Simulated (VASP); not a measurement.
# Mo2H5 (P4mm) in VASP: a series of runs

Mo2H5 is run at these levels: PBE; tasks: single point, relaxation of cell and atoms.

All numbers are computed with VASP 6.6.1; they aren't measurements. Logs are shortened: lines on timing, memory, paths and dates and some standing lists are left out, and cuts for length are marked.

### 1 The cell of the first run

Symmetry: P4mm, No. 99, tetragonal system. The conventional cell has a = 3.619 Å, b = 3.619 Å, c = 8.122 Å, α = 90.00°, β = 90.00°, γ = 90.00°. H (site symmetry 4mm) has 1 H at 0.75 Å within 1.0 Å. Within 2.6 Å of H (site symmetry 4mm) lie 4 Mo at 1.99 Å and 4 H at 1.99 Å. Within 1.0 Å of H (site symmetry 4mm) lie 1 H at 0.75 Å. H (site symmetry 2mm) has 1 Mo at 1.66 Å and 2 H at 1.99 Å within 2.2 Å. Within 2.2 Å of Mo (site symmetry 2mm) lie 3 H at 1.66 to 1.99 Å.

The cell was generated, and may not be a known phase.

### 2 Single point, PBE

INCAR

```
SYSTEM = Mo2H5
ALGO = Normal
EDIFF = 1E-7
ENCUT = 520
GGA = PE
ISIF = 2
ISMEAR = 0
LASPH = .True.
LCHARG = .True.
LELF = .True.
LREAL = .False.
LVHAR = .True.
LWAVE = .False.
NBANDS = 26
NELM = 60
PREC = Accurate
SIGMA = 0.1
```

KPOINTS

```
k-points
0
Gamma
  10 10 6
  0 0 0
```

POSCAR

```
Mo2H5
1.0
    3.6189066871      0.0000000000      0.0000000000
    0.0000000000      3.6189066871      0.0000000000
    0.0000000000      0.0000000000      8.1216072255
H Mo
5 2
Direct
    0.0000000000      0.0000000000      0.0457399774
    0.0000000000      0.0000000000      0.5758366489
    0.0000000000      0.0000000000      0.9531350121
    0.0000000000      0.5000000000      0.6791846107
    0.5000000000      0.0000000000      0.6791846107
    0.0000000000      0.5000000000      0.4745814601
    0.5000000000      0.0000000000      0.4745814601
```

Potentials or basis: VASP PAW PBE potentials, release 64 (H, Mo_sv).

Command:

```bash
$ cat potpaw_PBE.64/H/POTCAR potpaw_PBE.64/Mo_sv/POTCAR > POTCAR
$ mpirun -np 1 vasp_std > vasp.out
```

OUTCAR:

```text
SYSTEM = Mo2H5
   EDIFF = 1E-7
   ENCUT = 520
   GGA = PE
   ISIF = 2
   ISMEAR = 0
   LASPH = .True.
   LREAL = .False.
   NELM = 60
   PREC = Accurate

 ion  position               nearest neighbor table
   1  0.000  0.000  0.046-   3 0.75
   2  0.000  0.000  0.576-   6 1.99   7 1.99   6 1.99   7 1.99
   3  0.000  0.000  0.953-   1 0.75
   4  0.000  0.500  0.679-   6 1.66
   5  0.500  0.000  0.679-   7 1.66
   6  0.000  0.500  0.475-   4 1.66   2 1.99   2 1.99   7 2.56   7 2.56   7 2.56   7 2.56
   7  0.500  0.000  0.475-   5 1.66   2 1.99   2 1.99   6 2.56   6 2.56   6 2.56   6 2.56

  LATTYP: Found a simple tetragonal cell.
 ALAT       =     3.6189066871
 C/A-ratio  =     2.2442157059

  Lattice vectors:

 A1 = (   3.6189066871,   0.0000000000,   0.0000000000)
 A2 = (   0.0000000000,   3.6189066871,   0.0000000000)
 A3 = (   0.0000000000,   0.0000000000,   8.1216072255)

Analysis of symmetry for initial positions (statically):
=====================================================================
 Subroutine PRICEL returns:
 Original cell was already a primitive cell.

 Routine SETGRP: Setting up the symmetry group for a
 simple tetragonal supercell.

 Subroutine GETGRP returns: Found  8 space group operations
 (whereof  8 operations were pure point group operations)
 out of a pool of 16 trial point group operations.

The static configuration has the point symmetry C_4v.

Analysis of symmetry for dynamics (positions and initial velocities):
=====================================================================
 Subroutine PRICEL returns:
 Original cell was already a primitive cell.

 Routine SETGRP: Setting up the symmetry group for a
 simple tetragonal supercell.

 Subroutine GETGRP returns: Found  8 space group operations
 (whereof  8 operations were pure point group operations)
 out of a pool of 16 trial point group operations.

The dynamic configuration has the point symmetry C_4v.

 Subroutine INISYM returns: Found  8 space group operations
 (whereof  8 operations are pure point group operations),
 and found     1 'primitive' translations

----------------------------------------------------------------------------------------

                                     Primitive cell

  volume of cell :     106.3645

  direct lattice vectors                    reciprocal lattice vectors
     3.618906687  0.000000000  0.000000000     0.276326550  0.000000000  0.000000000
     0.000000000  3.618906687  0.000000000     0.000000000  0.276326550  0.000000000
     0.000000000  0.000000000  8.121607226     0.000000000  0.000000000  0.123128338

  length of vectors
     3.618906687  3.618906687  8.121607226     0.276326550  0.276326550  0.123128338

  position of ions in fractional coordinates (direct lattice)
     0.000000000  0.000000000  0.045739977
     0.000000000  0.000000000  0.575836649
     0.000000000  0.000000000  0.953135012
     0.000000000  0.500000000  0.679184611
     0.500000000  0.000000000  0.679184611
     0.000000000  0.500000000  0.474581460
     0.500000000  0.000000000  0.474581460

  ion indices of the primitive-cell ions
   primitive index   ion index
                 1           1
                 2           2
                 3           3
                 4           4
                 5           5
                 6           6
                 7           7

----------------------------------------------------------------------------------------

 KPOINTS: k-points

Automatic generation of k-mesh.
 Grid dimensions read from file:
 generate k-points for:   10   10    6

 Generating k-lattice:

  Cartesian coordinates                     Fractional coordinates (reciprocal lattice)
     0.027632655  0.000000000  0.000000000     0.100000000  0.000000000  0.000000000
     0.000000000  0.027632655  0.000000000     0.000000000  0.100000000  0.000000000
     0.000000000  0.000000000  0.020521390     0.000000000  0.000000000  0.166666667

  Length of vectors
     0.027632655  0.027632655  0.020521390

  Shift w.r.t. Gamma in fractional coordinates (k-lattice)
     0.000000000  0.000000000  0.000000000

 Subroutine IBZKPT returns following result:
 ===========================================

 Found     84 irreducible k-points:

 Following reciprocal coordinates:
            Coordinates               Weight
  0.000000  0.000000  0.000000      1.000000
  0.100000  0.000000  0.000000      4.000000
  0.200000  0.000000  0.000000      4.000000
  0.300000  0.000000  0.000000      4.000000
  0.400000  0.000000  0.000000      4.000000
  0.500000  0.000000  0.000000      2.000000
[... 16 lines left out ...]
  0.100000  0.000000  0.166667      8.000000
  0.200000  0.000000  0.166667      8.000000
 [... further k-points ...]
   k-points           NKPTS =     84   k-points in BZ     NKDIM =     84   number of bands    NBANDS=     26
   number of dos      NEDOS =    301   number of ions     NIONS =      7
   total plane-waves  NPLWV =  47040
   dimension x,y,z NGX =    28 NGY =   28 NGZ =   60
   dimension x,y,z NGXF=    56 NGYF=   56 NGZF=  120
   ions per type =               5   2
   NGX,Y,Z   is equivalent  to a cutoff of  12.86, 12.86, 12.28 a.u.
   NGXF,Y,Z  is equivalent  to a cutoff of  25.73, 25.73, 24.56 a.u.
 SYSTEM =  Mo2H5
   PREC   = accura    normal or accurate (medium, high low for compatibility)
   ISTART =      0    job   : 0-new  1-cont  2-samecut
   ICHARG =      2    charge: 1-file 2-atom 10-const
   ISPIN  =      1    spin polarized calculation?
   LNONCOLLINEAR =      F non collinear calculations
   LSORBIT =      F    spin-orbit coupling
   LASPH  =      T    aspherical Exc in radial PAW
   ENCUT  =  520.0 eV  38.22 Ry    6.18 a.u.   6.73  6.73 15.10*2*pi/ulx,y,z
   NELM   =     60;   NELMIN=  2; NELMDL= -5     # of ELM steps
   EDIFF  = 0.1E-06   stopping-criterion for ELM
   LREAL  =      F    real-space projection
   EDIFFG = 0.1E-05   stopping-criterion for IOM
   NSW    =      0    number of steps for IOM
   IBRION =     -1    ionic relax: 0-MD 1-quasi-New 2-CG
   NFREE  =      0    steps in history (QN), initial steepest desc. (CG)
   ISIF   =      2    stress and relaxation
   ISYM   =      2    0-nonsym 1-usesym 2-fastsym
   POTIM  = 0.5000    time-step for ionic-motion
   TEBEG  =    0.0;   TEEND  =   0.0 temperature during run
   PSTRESS=    0.0 pullay stress
   NELECT =      33.0000    total number of electrons
   NUPDOWN=      -1.0000    fix difference up-down
   EMIN   =  10.00;   EMAX   =-10.00  energy-range for DOS
   EFERMI =   0.00;   METHOD = LEGACY
   ISMEAR =     0;   SIGMA  =   0.10  broadening in eV -4-tet -1-fermi 0-gaus
   EFERMI_NEDOS =   21; number of points for ismear=-14 and -15
   IALGO  =     38    algorithm
   IMIX   =      4    mixing-type and parameters
     AMIX     =   0.40;   BMIX     =  1.00
     AMIX_MAG =   1.60;   BMIX_MAG =  1.00
  volume/ion in A,a.u.               =      15.19       102.54
  Fermi-wavevector in a.u.,A,eV,Ry     =   1.108274  2.094335 16.711651  1.228272
  Thomas-Fermi vector in A             =   2.244799
   LORBIT       =      0    0 simple, 1 ext, 2 COOP (PROOUT), +10 PAW based schemes
   GGA     = PE    functional components
   LHFCALC =     F    Hartree Fock is set to
   AEXX    =    0.0000 exact exchange contribution
   IVDW    =     0    specifies the selected vdW correction
   LEPSILON=     F    determine dielectric tensor
   LRPA    =     F    only Hartree local field effects (RPA)
 non-spin polarized calculation
 Gauss-broadening in eV      SIGMA  =   0.10
  energy-cutoff  :      520.00
  volume of cell :      106.36
 maximum number of plane-waves:      2920
 NGX is ok and might be reduce to    28

 number of electron      32.9999999 magnetization

 Free energy of the ion-electron system (eV)
  ---------------------------------------------------
  ext. energy  EPLUGINS =         0.00000000
  ---------------------------------------------------
  free energy    TOTEN  =       -34.70850618 eV

  energy without entropy =      -34.69545757  energy(sigma->0) =      -34.70198187

 E-fermi :   0.4252     XC(G=0):  -7.5032

 val. band max:        0.4166960394   @ k =   0.1000   0.0000   0.0000
 cond. band min:       0.4303140594   @ k =   0.5000   0.0000   0.3333
 fundamental gap:      0.0136180200
 Fermi energy:         0.4251815887

 k-point     1 :       0.0000    0.0000    0.0000
  band No.  band energies     occupation
      1     -60.1216      2.00000
      2     -59.6618      2.00000
      3     -34.7835      2.00000
      4     -34.7835      2.00000
      5     -34.1347      2.00000
      6     -33.7348      2.00000
[... 18 lines left out ...]
     25       7.8300      0.00000
     26       8.8339      0.00000

 k-point     2 :       0.1000    0.0000    0.0000
  band No.  band energies     occupation
      1     -60.1104      2.00000
      2     -59.6731      2.00000
      3     -34.7566      2.00000
      4     -34.7520      2.00000
      5     -34.1246      2.00000
      6     -33.7443      2.00000
[... 18 lines left out ...]
     25       7.8776      0.00000
     26       8.4353      0.00000

 k-point     3 :       0.2000    0.0000    0.0000
  band No.  band energies     occupation
      1     -60.0779      2.00000
      2     -59.7059      2.00000
      3     -34.6768      2.00000
      4     -34.6599      2.00000
      5     -34.0954      2.00000
      6     -33.7717      2.00000
[... 572 lines left out ...]
 k-point    23 :       0.1000    0.0000    0.1667
  band No.  band energies     occupation
      1     -60.1104      2.00000
      2     -59.6731      2.00000
      3     -34.7566      2.00000
      4     -34.7520      2.00000
      5     -34.1246      2.00000
      6     -33.7443      2.00000
[... 18 lines left out ...]
     25       8.1673      0.00000
     26       8.5777      0.00000

 k-point    24 :       0.2000    0.0000    0.1667
  band No.  band energies     occupation
      1     -60.0779      2.00000
      2     -59.7059      2.00000
      3     -34.6768      2.00000
      4     -34.6599      2.00000
      5     -34.0954      2.00000
      6     -33.7717      2.00000
[... 18 lines left out ...]
     25       7.6925      0.00000
     26       8.3892      0.00000

 [... further k-points ...]

------------------------ aborting loop because EDIFF is reached ----------------------------------------

  FORCE on cell =-STRESS in cart. coord.  units (eV):
  Direction    XX          YY          ZZ          XY          YZ          ZX
  --------------------------------------------------------------------------------------
  -------------------------------------------------------------------------------------
  Total        0.0678258      0.0678258     -0.0240022      0.0000000      0.0000000      0.0000000
  in kB        1.0216648      1.0216648     -0.3615464      0.0000000      0.0000000      0.0000000
  external PRESSURE =       0.5605944 kB  Pullay stress =       0.0000000 kB

 VOLUME and BASIS-vectors are now :
 -----------------------------------------------------------------------------
  energy-cutoff  :      520.00
  volume of cell :      106.36
      direct lattice vectors                 reciprocal lattice vectors
     3.618906687  0.000000000  0.000000000     0.276326550  0.000000000  0.000000000
     0.000000000  3.618906687  0.000000000     0.000000000  0.276326550  0.000000000
     0.000000000  0.000000000  8.121607226     0.000000000  0.000000000  0.123128338

 POSITION                                       TOTAL-FORCE (eV/Angst)
 -----------------------------------------------------------------------------------
      0.00000      0.00000      0.37148         0.000000      0.000000     -0.009103
      0.00000      0.00000      4.67672         0.000000      0.000000      0.004712
      0.00000      0.00000      7.74099         0.000000      0.000000      0.009995
      0.00000      1.80945      5.51607         0.000000      0.000000      0.009625
      1.80945      0.00000      5.51607         0.000000      0.000000      0.009625
      0.00000      1.80945      3.85436        -0.000000      0.000000     -0.012427
      1.80945      0.00000      3.85436         0.000000     -0.000000     -0.012427
 -----------------------------------------------------------------------------------
    total drift:                                0.000000      0.000000     -0.000002

  FREE ENERGIE OF THE ION-ELECTRON SYSTEM (eV)
  ---------------------------------------------------
  free  energy   TOTEN  =       -34.7085061821 eV

  energy  without entropy=      -34.6954575657  energy(sigma->0) =      -34.70198187
```

It took 6.1 min on 1 thread of Intel Xeon 8259CL, shared host; peak memory 0.3 GiB.

What came out:

* Free energy: -34.7085 eV
* Pressure: 0.1 GPa
* Largest force: 0.012 eV/Å
* Band gap on the k mesh: zero (an odd number of electrons rules out a gap without spin polarisation)

Forces on the atoms (eV/Å):
```
H    0.000  0.000 -0.009
H    0.000  0.000  0.005
H    0.000  0.000  0.010
H    0.000  0.000  0.010
H    0.000  0.000  0.010
Mo   0.000  0.000 -0.012
Mo   0.000  0.000 -0.012
```

Caveat: an odd number of electrons without spin polarisation forces a metal; a magnetic or distorted state may lie lower.

### 3 Relaxation of cell and atoms, PBE

This run uses another cell than the first one, of 14.54 Å³/atom.

INCAR

```
PREC = Accurate
ENCUT = 600
EDIFF = 1E-7
ISMEAR = 0
SIGMA = 0.1
LREAL = False
LASPH = True
NELM = 100
ALGO = Normal
ISIF = 3
LWAVE = False
LCHARG = False
GGA = PE
IBRION = 2
NSW = 100
EDIFFG = -0.01
```

KPOINTS

```
regular mesh
0
Gamma
  10 10 6
```

POSCAR

```
Mo2H5
1.0
    3.6008649823      0.0000000000      0.0000000000
    0.0000000000      3.6008649823      0.0000000000
    0.0000000000      0.0000000000      7.8517199527
H Mo
5 2
Direct
    0.0000000000      0.0000000000      0.0415690094
    0.0000000000      0.0000000000      0.5822723280
    0.0000000000      0.0000000000      0.9456995945
    0.0000000000      0.5000000000      0.6839346182
    0.5000000000      0.0000000000      0.6839346182
    0.0000000000      0.5000000000      0.4724168058
    0.5000000000      0.0000000000      0.4724168058
```

Potentials or basis: VASP PAW PBE potentials, release 64 (H, Mo_sv).

Command:

```bash
$ cat potpaw_PBE.64/H/POTCAR potpaw_PBE.64/Mo_sv/POTCAR > POTCAR
$ mpirun -np 1 vasp_std > vasp.out
```

Run time: 29 min. Hardware: 1 thread of Intel Xeon 8259CL, shared host; peak memory 0.34 GiB.

The run converged. Its results:

| Item | Value |
| --- | --- |
| Free energy | -34.7087 eV |
| Relaxed volume | 14.74 Å³/atom |
| Relaxed cell | a = 3.622 Å, b = 3.622 Å, c = 7.867 Å, α = 90.00°, β = 90.00°, γ = 90.00° |
| Space group after relaxing (to 0.1 Å) | P4mm (No. 99) |
| Energy gained by relaxing | 0.8 meV/atom |
| Ionic steps | 10 |
| Pressure after relaxing | 0.0 GPa |
| Largest force after relaxing | 0.005 eV/Å |
| Band gap on the k mesh | zero (an odd number of electrons rules out a gap without spin polarisation) |

Forces on the atoms (eV/Å):
```
H    0.000  0.000  0.004
H    0.000  0.000 -0.001
H    0.000  0.000  0.005
H    0.000  0.000 -0.005
H    0.000  0.000 -0.005
Mo   0.000  0.000  0.001
Mo   0.000  0.000  0.001
```

Step by step:
```csv
step,energy change (eV),largest force (eV/Å),pressure (GPa),volume (Å³)
1,0.0000,0.0683,0.73,101.81
2,-0.0032,0.1047,-0.02,102.78
3,-0.0032,0.1053,-0.03,102.80
4,-0.0038,0.1000,-0.07,102.91
5,-0.0038,0.1119,-0.07,102.92
6,-0.0041,0.0841,-0.03,102.94
7,-0.0048,0.0635,0.08,103.01
8,-0.0048,0.0714,0.11,103.03
9,-0.0052,0.0317,0.06,103.11
10,-0.0054,0.0053,0.01,103.19
```

Final structure:
```
H Mo
1.0
     3.62171    0.00000    0.00000
     0.00000    3.62171    0.00000
     0.00000    0.00000    7.86726
H Mo
5 2
Direct
  0.00000 0.00000 0.04164
  0.00000 0.00000 0.57770
  0.00000 0.00000 0.94605
  0.00000 0.50000 0.68487
  0.50000 0.00000 0.68487
  0.00000 0.50000 0.47355
  0.50000 0.00000 0.47355
```

Levels at points of the mesh, in eV from the Fermi level:
| k point | band 15 | band 16 | band 17 | band 18 | band 19 | band 20 |
| --- | --- | --- | --- | --- | --- | --- |
| (0.00, 0.00, 0.00) | -1.14 | -1.09 | 0.02 | 2.84 | 2.84 | 4.54 |
| (0.50, 0.00, 0.00) | -0.55 | -0.09 | 0.00 | 0.41 | 0.73 | 1.48 |
| (0.50, 0.50, 0.00) | -2.35 | -0.42 | 1.26 | 1.26 | 2.82 | 3.33 |
| (0.00, 0.00, 0.50) | -1.14 | -1.09 | 0.25 | 2.84 | 2.84 | 4.43 |
| (0.50, 0.00, 0.50) | -0.55 | -0.09 | 0.00 | 0.40 | 0.73 | 1.49 |
| (0.50, 0.50, 0.50) | -2.35 | -0.45 | 1.26 | 1.26 | 2.84 | 3.33 |

Caveat: an odd number of electrons without spin polarisation forces a metal; a magnetic or distorted state may lie lower.

The gap in the log of VASP goes by the Fermi energy; the results here count the filled bands.